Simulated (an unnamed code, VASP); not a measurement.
**One calculation of Ti3Al, two programs**

```
CELL_PARAMETERS angstrom
2.92974 0.00000 0.00000
-1.46487 2.53723 0.00000
0.00000 0.00000 9.23153
ATOMIC_POSITIONS crystal
Ti 0.68888 0.37775 0.00000
Ti 0.32632 0.65264 0.75046
Ti 0.32632 0.65264 0.24954
Al 0.65215 0.30429 0.50000
```

Change from the starting cell: mode 4 frozen in at +0.000 Å and mode 5 at +0.113 Å (largest displacements).

Alike in both runs: task single point; functional PBE; k mesh 15 × 15 × 6; occupations gaussian, width 0.15 eV; no spin polarisation.

```csv
,VASP,unnamed code
version,VASP 6.6.1,unnamed code
potentials or method,"VASP PAW PBE potentials, release 64 (Ti_sv, Al)","scalar-relativistic, plane waves, PAW"
plane-wave cutoff (eV),520,520
valence electrons in the cell,39,39
```

VASP gave:

* gap on the k mesh at the Fermi level (eV): none
* pressure (GPa): -0.2
* traceless stress, the component that is largest in VASP (GPa): -0.83
* rms of the force components (eV/Å): 0.065

Q: What did the unnamed code give for the same quantities?

A: gap on the k mesh at the Fermi level (eV): none; pressure (GPa): 0.0; traceless stress, the component that is largest in VASP (GPa): -0.83; rms of the force components (eV/Å): 0.065.

Atom by atom the forces differ by 0.004 eV/Å (rms over components). A gap of «none» marks a metal or a gap that the smearing closes. With one functional, cell and mesh, what is left measures potentials, basis and numerics.

How long it took:

- unnamed code: 41 s of wall time on 2 threads of an Arm Neoverse N1, started by `dft run input.yaml --threads 2 --pin off --max-ram 4096MiB --backend cpu --events-out ev --progress --plain --runs-dir out`.

Each time is that of a single run on a shared host, so it is rough. A time includes anything else that the run computed. The unnamed code was a development build. These times show the scale of the cost.
